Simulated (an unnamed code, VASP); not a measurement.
**One calculation of GeMo2, two programs**

Contents of INCAR:

```
SYSTEM = GeMo2
ALGO = Fast ; EDIFF = 1E-6
EDIFFG = -0.04 ; ENCUT = 600
GGA = PE ; IBRION = 2
ISIF = 3 ; ISMEAR = 0
LASPH = .TRUE. ; LCHARG = .FALSE.
LREAL = .FALSE. ; LWAVE = .FALSE.
NELM = 100 ; NSW = 90
PREC = Accurate ; SIGMA = 0.1
```

KPOINTS

```
k-points
0
G
  6 6 6
  0 0 0
```

File POSCAR:

```
GeMo2
1.0
    4.3440155099      0.0000000000      0.0000000000
   -2.1720077550      3.7620277860      0.0000000000
    0.0000000000      0.0000000000      3.0484750467
Ge Mo
1 2
Direct
    0.0000000000      0.0000000000      0.0000000000
    0.3333333333      0.6666666667      0.5000000000
    0.6666666667      0.3333333333      0.5000000000
```

Input for the unnamed code:

```yaml
crystal:
  lattice:
    - [4.3440155099, 0.0, 0.0]
    - [-2.172007755, 3.762027786, 0.0]
    - [0.0, 0.0, 3.0484750467]
  atoms:
    - { symbol: Ge, position: [0.0, 0.0, 0.0] }
    - { symbol: Mo, position: [0.3333333333, 0.6666666667, 0.5] }
    - { symbol: Mo, position: [0.6666666667, 0.3333333333, 0.5] }
basis:
  ecutwfc: 420
kpoints:
  mp_grid: { grid: [6, 6, 6] }
hamiltonian:
  xc: pbe
scf:
  occupations: { method: gaussian, width: 0.1 }
  lower_state_search: "off"
output:
  forces: true
  stress: true
  eigenvalues: true
relax:
  adjacent_minimum: "off"
  f_tol: 0.04
  max_steps: 70
  cell: { stress_tol: 0.4 }
```

Change from the starting cell: species swapped into the GdB2 type (P6/mmm, No. 191).

Alike in both runs: task relaxation of cell and atoms; functional PBE; k mesh 6 × 6 × 6; occupations gaussian, width 0.1 eV; no spin polarisation.

|  | VASP | unnamed code |
| --- | --- | --- |
| version | VASP 6.6.1 | unnamed code |
| potentials or method | VASP PAW PBE potentials, release 64 (Ge_d, Mo_sv) | scalar-relativistic, plane waves, PAW |
| plane-wave cutoff (eV) | 600 | 420 |
| valence electrons in the cell | 42 | 42 |

```tsv
	VASP	unnamed code	unnamed code less VASP
gap on the k mesh at the Fermi level, each at its own relaxed structure (eV)	none	none	-
relaxed volume (Å³/atom)	16.00	16.07	+0.068
relaxed length of the cell vector where the two differ most in proportion (Å)	2.660	2.790	+0.1300
```

A gap of «none» marks a metal or a gap that the smearing closes.

Cost of the runs:

- unnamed code: 9.9 s of wall time on 1 thread of an Arm Neoverse V2, started by `dft run input.yaml --threads 1 --pin off --max-ram 2560MiB --backend cpu --events-out ev --progress --plain --runs-dir out`.

Each run was timed once on a shared host, so it is rough. The unnamed code's time covers its whole relaxation, of 5 steps. The unnamed code was a development build.
